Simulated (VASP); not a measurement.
Here is a VASP 6.6.1 calculation.

The input POSCAR:

```
ScAl3
1.0
    4.0876667176      0.0000000000      0.0000000000
    0.0000000000      4.0876667176      0.0000000000
    0.0000000000      0.0000000000      4.0876667176
Sc Al
1 3
Direct
    0.0000000000      0.0000000000      0.0000000000
    0.5000000000      0.0000000000      0.5000000000
    0.0000000000      0.5000000000      0.5000000000
    0.5000000000      0.5000000000      0.0000000000
```

The input INCAR.step1:

```
  PREC = Accurate
  ENCUT = 550
  ISMEAR = -1
  SIGMA = 0.15
  LREAL = False
  LASPH = True
  NELM = 120
  NBANDS = 18
  GGA = PE
  ALGO = Normal
  EDIFF = 1E-5
  LWAVE = True
  LCHARG = False
  GGA_COMPAT = False
```

Contents of INCAR.step2:

```
  PREC = Accurate
  ENCUT = 550
  EDIFF = 1E-6
  ISMEAR = -1
  SIGMA = 0.15
  LREAL = False
  LASPH = True
  NELM = 120
  ALGO = Normal
  ISIF = 2
  LWAVE = False
  LCHARG = True
  METAGGA = R2SCAN
  LMIXTAU = True
  LELF = True
  LVHAR = True
  NBANDS = 18
  ISTART = 1
  GGA_COMPAT = False
```

KPOINTS

```
Automatic mesh
0
Gamma
  12 12 12
```

Potentials or basis: VASP PAW PBE potentials, release 64 (Sc_sv, Al).

Command:

```console
$ cat potpaw_PBE.64/Sc_sv/POTCAR potpaw_PBE.64/Al/POTCAR > POTCAR
$ cp INCAR.step1 INCAR
$ mpirun -np 1 vasp_std > vasp.out
$ cp INCAR.step2 INCAR
$ mpirun -np 1 vasp_std > vasp.out
```

**Question.** Estimate the band gap on the k mesh.

**Answer.** Zero (bands 10 and 11 overlap by 4.25 eV).

**Question.** Predict the pressure.

**Answer.** 0.0 GPa.

Caveat: the PAW data sets were made with another functional, which shifts forces and pressure a little.

The r2SCAN single point behind this (4 atoms in its input) took 4 min (wall time) on one MPI rank of Intel Xeon (Emerald Rapids). The host was shared with other jobs, which can slow a run.
